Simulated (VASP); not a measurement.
# Pd (R-3m) in VASP: a series of runs

Pd is run at these levels: r2SCAN; tasks: electric field gradients.

Program: VASP 6.6.1. These are calculated values, not measurements. Logs are shortened: lines on timing, memory, paths and dates and some standing lists are left out, and cuts for length are marked.

### 1 The cell of the first run

Symmetry: R-3m, No. 166, trigonal system. The conventional cell has a = 3.788 Å, b = 3.788 Å, c = 9.278 Å, α = 90.00°, β = 90.00°, γ = 120.00°. Pd (site symmetry 3m) has 1 Pd at 1.76 Å within 2.3 Å.

### 2 Electric field gradients, r2SCAN (shortest bond scaled by 0.76)

Contents of POSCAR:

```
Pd
1.0
    0.0000000000      2.6784289448      2.6784289448
    2.6784289448      0.0000000000      2.6784289448
    2.6784289448      2.6784289448      0.0000000000
Pd
2
Direct
   -0.2150000000     -0.0950000000     -0.0950000000
    0.2150000000      0.0950000000      0.0950000000
```

Contents of INCAR.step1:

```
PREC     = Accurate       # precision mode
ENCUT    = 510            # plane-wave cutoff, eV
ISMEAR   = -1             # smearing method
SIGMA    = 0.05           # smearing width, eV
LREAL    = F              # projectors in reciprocal space
LASPH    = T              # aspherical terms in the spheres
NELM     = 120            # most SCF steps
NBANDS   = 25             # bands
GGA      = PE             # functional
ALGO     = Normal         # electronic algorithm
EDIFF    = 1E-5           # SCF threshold, eV
LWAVE    = T              # write WAVECAR
LCHARG   = F              # write CHGCAR
GGA_COMPAT= F
```

Contents of INCAR.step2:

```
PREC     = Accurate       # precision mode
ENCUT    = 510            # plane-wave cutoff, eV
EDIFF    = 1E-8           # SCF threshold, eV
ISMEAR   = -1             # smearing method
SIGMA    = 0.05           # smearing width, eV
LREAL    = F              # projectors in reciprocal space
LASPH    = T              # aspherical terms in the spheres
NELM     = 120            # most SCF steps
ALGO     = Normal         # electronic algorithm
ISIF     = 2              # what is computed and relaxed
LWAVE    = F              # write WAVECAR
LCHARG   = F              # write CHGCAR
METAGGA  = R2SCAN         # meta-GGA
LMIXTAU  = T            
LEFG     = T            
NBANDS   = 25             # bands
ISTART   = 1            
GGA_COMPAT= F
```

Contents of KPOINTS:

```
regular mesh
0
Gamma
  10 10 10
```

Potentials or basis: VASP PAW PBE potentials, release 64 (Pd_sv_GW).

Run with:

```bash
$ cat potpaw_PBE.64/Pd_sv_GW/POTCAR > POTCAR
$ cp INCAR.step1 INCAR
$ mpirun -np 1 vasp_std > vasp.out
$ cp INCAR.step2 INCAR
$ mpirun -np 1 vasp_std > vasp.out
```

OUTCAR:

```text
PREC = Accurate
   ENCUT = 510
   EDIFF = 1E-8
   ISMEAR = -1
   LREAL = F
   LASPH = T
   NELM = 120
   ISIF = 2
   METAGGA = R2SCAN
   ISTART = 1

 ion  position               nearest neighbor table
   1  0.785  0.905  0.905-   2 1.76   2 2.56   2 2.56   2 2.56
   2  0.215  0.095  0.095-   1 1.76   1 2.56   1 2.56   1 2.56

  LATTYP: Found a face centered cubic cell.
 ALAT       =     5.3568578896

  Lattice vectors:

 A1 = (   0.0000000000,   2.6784289448,   2.6784289448)
 A2 = (   2.6784289448,   0.0000000000,   2.6784289448)
 A3 = (   2.6784289448,   2.6784289448,   0.0000000000)

Analysis of symmetry for initial positions (statically):
=====================================================================
 Subroutine PRICEL returns:
 Original cell was already a primitive cell.

 Routine SETGRP: Setting up the symmetry group for a
 face centered cubic supercell.

 Subroutine GETGRP returns: Found 12 space group operations
 (whereof  4 operations were pure point group operations)
 out of a pool of 48 trial point group operations.

The static configuration has the point symmetry C_2h.
 The point group associated with its full space group is D_3d.

Analysis of symmetry for dynamics (positions and initial velocities):
=====================================================================
 Subroutine PRICEL returns:
 Original cell was already a primitive cell.

 Routine SETGRP: Setting up the symmetry group for a
 face centered cubic supercell.

 Subroutine GETGRP returns: Found 12 space group operations
 (whereof  4 operations were pure point group operations)
 out of a pool of 48 trial point group operations.

The dynamic configuration has the point symmetry C_2h.
 The point group associated with its full space group is D_3d.

 Subroutine INISYM returns: Found 12 space group operations
 (whereof  4 operations are pure point group operations),
 and found     1 'primitive' translations

----------------------------------------------------------------------------------------

                                     Primitive cell

  volume of cell :      38.4300

  direct lattice vectors                    reciprocal lattice vectors
     0.000000000  2.678428945  2.678428945    -0.186676597  0.186676597  0.186676597
     2.678428945  0.000000000  2.678428945     0.186676597 -0.186676597  0.186676597
     2.678428945  2.678428945  0.000000000     0.186676597  0.186676597 -0.186676597

  length of vectors
     3.787870540  3.787870540  3.787870540     0.323333350  0.323333350  0.323333350

  position of ions in fractional coordinates (direct lattice)
     0.785000000  0.905000000  0.905000000
     0.215000000  0.095000000  0.095000000

  ion indices of the primitive-cell ions
   primitive index   ion index
                 1           1
                 2           2

----------------------------------------------------------------------------------------

 KPOINTS: regular mesh

Automatic generation of k-mesh.
 Grid dimensions read from file:
 generate k-points for:   10   10   10

 Generating k-lattice:

  Cartesian coordinates                     Fractional coordinates (reciprocal lattice)
    -0.018667660  0.018667660  0.018667660     0.100000000  0.000000000  0.000000000
     0.018667660 -0.018667660  0.018667660     0.000000000  0.100000000  0.000000000
     0.018667660  0.018667660 -0.018667660     0.000000000  0.000000000  0.100000000

  Length of vectors
     0.032333335  0.032333335  0.032333335

  Shift w.r.t. Gamma in fractional coordinates (k-lattice)
     0.000000000  0.000000000  0.000000000

 Subroutine IBZKPT returns following result:
 ===========================================

 Found    116 irreducible k-points:

 Following reciprocal coordinates:
            Coordinates               Weight
  0.000000  0.000000  0.000000      1.000000
  0.100000  0.000000  0.000000      2.000000
  0.000000  0.100000  0.000000      6.000000
  0.200000  0.000000  0.000000      2.000000
  0.000000  0.200000  0.000000      6.000000
  0.300000  0.000000  0.000000      2.000000
[... 16 lines left out ...]
  0.000000  0.500000  0.100000     12.000000
  0.100000  0.000000  0.500000      6.000000
 [... further k-points ...]
   k-points           NKPTS =    116   k-points in BZ     NKDIM =    116   number of bands    NBANDS=     25
   number of dos      NEDOS =    301   number of ions     NIONS =      2
   total plane-waves  NPLWV =  21952
   dimension x,y,z NGX =    28 NGY =   28 NGZ =   28
   dimension x,y,z NGXF=    56 NGYF=   56 NGZF=   56
   ions per type =               2
   NGX,Y,Z   is equivalent  to a cutoff of  12.29, 12.29, 12.29 a.u.
   NGXF,Y,Z  is equivalent  to a cutoff of  24.58, 24.58, 24.58 a.u.
 SYSTEM =  unknown system
   PREC   = accura    normal or accurate (medium, high low for compatibility)
   ISTART =      1    job   : 0-new  1-cont  2-samecut
   ICHARG =      0    charge: 1-file 2-atom 10-const
   ISPIN  =      1    spin polarized calculation?
   LNONCOLLINEAR =      F non collinear calculations
   LSORBIT =      F    spin-orbit coupling
   LASPH  =      T    aspherical Exc in radial PAW
   ENCUT  =  510.0 eV  37.48 Ry    6.12 a.u.   6.97  6.97  6.97*2*pi/ulx,y,z
   NELM   =    120;   NELMIN=  2; NELMDL=  0     # of ELM steps
   EDIFF  = 0.1E-07   stopping-criterion for ELM
   LREAL  =      F    real-space projection
   EDIFFG = 0.1E-06   stopping-criterion for IOM
   NSW    =      0    number of steps for IOM
   IBRION =     -1    ionic relax: 0-MD 1-quasi-New 2-CG
   NFREE  =      0    steps in history (QN), initial steepest desc. (CG)
   ISIF   =      2    stress and relaxation
   ISYM   =      2    0-nonsym 1-usesym 2-fastsym
   POTIM  = 0.5000    time-step for ionic-motion
   TEBEG  =    0.0;   TEEND  =   0.0 temperature during run
   PSTRESS=    0.0 pullay stress
   NELECT =      36.0000    total number of electrons
   NUPDOWN=      -1.0000    fix difference up-down
   EMIN   =  10.00;   EMAX   =-10.00  energy-range for DOS
   EFERMI =   0.00;   METHOD = LEGACY
   ISMEAR =    -1;   SIGMA  =   0.05  broadening in eV -4-tet -1-fermi 0-gaus
   EFERMI_NEDOS =   21; number of points for ismear=-14 and -15
   IALGO  =     38    algorithm
   IMIX   =      4    mixing-type and parameters
     AMIX     =   0.40;   BMIX     =  1.00
     AMIX_MAG =   1.60;   BMIX_MAG =  1.00
  volume/ion in A,a.u.               =      19.21       129.67
  Fermi-wavevector in a.u.,A,eV,Ry     =   1.601839  3.027037 34.911029  2.565888
  Thomas-Fermi vector in A             =   2.698754
   LORBIT       =      0    0 simple, 1 ext, 2 COOP (PROOUT), +10 PAW based schemes
   METAGGA = R2SCAN    functional components
   LHFCALC =     F    Hartree Fock is set to
   AEXX    =    0.0000 exact exchange contribution
   IVDW    =     0    specifies the selected vdW correction
   LEPSILON=     F    determine dielectric tensor
   LRPA    =     F    only Hartree local field effects (RPA)
 non-spin polarized calculation
  energy-cutoff  :      510.00
  volume of cell :       38.43
 maximum number of plane-waves:      1018
   NGX = 13   NGY = 13   NGZ = 13

 number of electron      35.9999999 magnetization

 Free energy of the ion-electron system (eV)
  ---------------------------------------------------
  ext. energy  EPLUGINS =         0.00000000
  ---------------------------------------------------
  free energy    TOTEN  =       -33.72930360 eV

  energy without entropy =      -33.70742815  energy(sigma->0) =      -33.71836587

 E-fermi :   6.1702     XC(G=0): -12.1964

 val. band max:        6.1650728667   @ k =   0.1000   0.0000  -0.4000
 cond. band min:       6.1731692881   @ k =   0.5000   0.5000   0.0000
 fundamental gap:      0.0080964214
 Fermi energy:         6.1701812699

 k-point     1 :       0.0000    0.0000    0.0000
  band No.  band energies     occupation
      1     -82.9676      2.00000
      2     -81.5235      2.00000
      3     -50.6955      2.00000
      4     -47.0226      2.00000
      5     -47.0226      2.00000
      6     -46.4228      2.00000
[... 17 lines left out ...]
     24      20.6096      0.00000
     25      20.6344      0.00000

 k-point     2 :       0.1000    0.0000    0.0000
  band No.  band energies     occupation
      1     -82.9617      2.00000
      2     -81.5305      2.00000
      3     -50.6838      2.00000
      4     -47.0477      2.00000
      5     -47.0477      2.00000
      6     -46.3967      2.00000
[... 17 lines left out ...]
     24      21.0651      0.00000
     25      21.1315      0.00000

 k-point     3 :       0.0000    0.1000    0.0000
  band No.  band energies     occupation
      1     -82.9656      2.00000
      2     -81.5259      2.00000
      3     -50.6919      2.00000
      4     -47.0420      2.00000
      5     -47.0207      2.00000
      6     -46.4254      2.00000
[... 552 lines left out ...]
 k-point    23 :       0.0000    0.5000    0.1000
  band No.  band energies     occupation
      1     -82.9436      2.00000
      2     -81.5511      2.00000
      3     -50.6476      2.00000
      4     -47.1956      2.00000
      5     -47.0160      2.00000
      6     -46.4363      2.00000
[... 17 lines left out ...]
     24      20.2637      0.00000
     25      21.1644      0.00000

 k-point    24 :       0.1000    0.0000    0.5000
  band No.  band energies     occupation
      1     -82.9436      2.00000
      2     -81.5511      2.00000
      3     -50.6480      2.00000
      4     -47.1810      2.00000
      5     -47.0351      2.00000
      6     -46.4144      2.00000
[... 17 lines left out ...]
     24      19.3629      0.00000
     25      20.5252      0.00000

 [... further k-points ...]

------------------------ aborting loop because EDIFF is reached ----------------------------------------

  FORCE on cell =-STRESS in cart. coord.  units (eV):
  Direction    XX          YY          ZZ          XY          YZ          ZX
  --------------------------------------------------------------------------------------
  -------------------------------------------------------------------------------------
  Total       19.5196412     19.5196412     19.5196412    -21.0122572     21.0122572    -21.0122572
  in kB      813.7893977    813.7893977    813.7893977   -876.0177520    876.0177520   -876.0177520
  external PRESSURE =     813.7893977 kB  Pullay stress =       0.0000000 kB

 VOLUME and BASIS-vectors are now :
 -----------------------------------------------------------------------------
  energy-cutoff  :      510.00
  volume of cell :       38.43
      direct lattice vectors                 reciprocal lattice vectors
     0.000000000  2.678428945  2.678428945    -0.186676597  0.186676597  0.186676597
     2.678428945  0.000000000  2.678428945     0.186676597 -0.186676597  0.186676597
     2.678428945  2.678428945  0.000000000     0.186676597  0.186676597 -0.186676597

 POSITION                                       TOTAL-FORCE (eV/Angst)
 -----------------------------------------------------------------------------------
      4.84796      4.52654      4.52654       -19.798199     19.798199     19.798199
      0.50890      0.83031      0.83031        19.798199    -19.798199    -19.798199
 -----------------------------------------------------------------------------------
    total drift:                                0.000000      0.000000      0.000000

  FREE ENERGIE OF THE ION-ELECTRON SYSTEM (eV)
  ---------------------------------------------------
  free  energy   TOTEN  =       -33.7293035986 eV

  energy  without entropy=      -33.7074281504  energy(sigma->0) =      -33.71836587

 Electric field gradients (V/A^2)
---------------------------------------------------------------------
 ion       V_xx      V_yy      V_zz      V_xy      V_xz      V_yz
---------------------------------------------------------------------
   1       0.001    -0.000    -0.000  -144.207  -144.207   144.203
   2       0.001    -0.000    -0.000  -144.207  -144.207   144.203
---------------------------------------------------------------------

 Electric field gradients after diagonalization (V/A^2)
 (convention: |V_zz| > |V_xx| > |V_yy|)
----------------------------------------------------------------------
 ion       V_xx      V_yy      V_zz     asymmetry (V_yy - V_xx)/ V_zz
----------------------------------------------------------------------
   1    -144.208  -144.203   288.411       0.000
   2    -144.208  -144.203   288.411       0.000
----------------------------------------------------------------------

           NMR quadrupolar parameters

 Cq : quadrupolar parameter    Cq=e*Q*V_zz/h
 eta: asymmetry parameters     (V_yy - V_xx)/ V_zz
 Q  : nuclear electric quadrupole moment in mb (millibarn)
----------------------------------------------------------------------
 ion       Cq(MHz)       eta       Q (mb)
----------------------------------------------------------------------
   1       0.697       0.000       1.000
   2       0.697       0.000       1.000
----------------------------------------------------------------------
```

Wall time 14 min (1 thread of AMD EPYC 7R43 (Zen 3), shared host); peak memory 0.21 GiB.

Results:

```
Free energy                             : -33.7293 eV
Pressure                                : 81.4 GPa
Largest force                           : 34.291 eV/Å
Band gap on the k mesh                  : zero (bands 18 and 19 overlap by 1.73 eV)
Largest electric field gradient by atom : Pd +288.4 V/Å²
```

Forces in eV/Å, atoms in the order of the input:
```
Pd  -19.798  19.798  19.798
Pd   19.798 -19.798 -19.798
```

Electric field gradients, principal values (V/Å²):
```
atom     least    middle  greatest (by size)
1 Pd  -144.203  -144.208             288.411
2 Pd  -144.203  -144.208             288.411
```

Caveat: the cell differs from its parent crystal (shortest bond scaled by 0.76); atoms lie so close that the PAW spheres overlap strongly, which falsifies energies and pressures; the cell stands under pressure; without QUAD_EFG the Cq values of the log hold for a quadrupole moment of 1 mb, not for the nuclei; the PAW data sets were made with another functional, which shifts forces and pressure a little.

(Part 1 of 2 ends here.)

The gap in the log of VASP goes by the Fermi energy; the results here count the filled bands.